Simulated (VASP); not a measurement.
Runs of VASP 6.6.1 on SiGe. The structure is that of space group P6_3/mmc (No. 194), or close to it. The cells are those of the table. 

```tsv
task	level	cell	k mesh	cutoff (eV)	gap on the mesh (eV)	pressure (GPa)	relaxed volume (Å³/atom)
single point	PBE	a = 4.235, b = 4.235, c = 5.517 Å, angles 90.0, 90.0, 120.0°, 4 atoms	6 × 6 × 6	520	none	0.0	-
relaxation of cell and atoms	PBE	relaxed from a = 3.980, b = 3.980, c = 4.975 Å, angles 90.0, 90.0, 120.0°, 4 atoms	6 × 6 × 6	600	none	0.0	21.41
relaxation of cell and atoms	r2SCAN	relaxed from a = 4.235, b = 4.235, c = 5.517 Å, angles 90.0, 90.0, 120.0°, 4 atoms	6 × 6 × 4	600	none	0.0	(a)
single point	r2SCAN	a = 4.181, b = 4.181, c = 5.521 Å, angles 90.0, 90.0, 120.0°, 4 atoms	6 × 6 × 4	520	none	0.0	-
```

Alike in all rows: potentials or basis VASP PAW PBE potentials, release 64 (Ge_d, Si); no spin polarisation; smearing fermi-dirac 0.02 eV.

Estimate the missing entries.

(a) 20.89.

Caveats: the PAW data sets were made with another functional, which shifts forces and pressure a little (at least some runs); the volume moved by over 15 % at a fixed basis, so the end points are rough (at least some runs).

A k mesh can miss the band edges, and the runs leave out spin-orbit coupling on Ge.

A gap of «none» marks levels without a gap at the run's occupations.

Wall time of the runs with 4 atoms in the input: PBE single point, 27 s; r2SCAN single point, 65 s; PBE cell relaxation, 1.9 min; r2SCAN cell relaxation, 5.7 min. They ran on one MPI rank of Intel Xeon 6975P-C (Granite Rapids). Launch command: `mpirun -np 1 vasp_std > vasp.out`. This isn't a like-for-like benchmark. The hosts were shared with other jobs, which can slow a run.
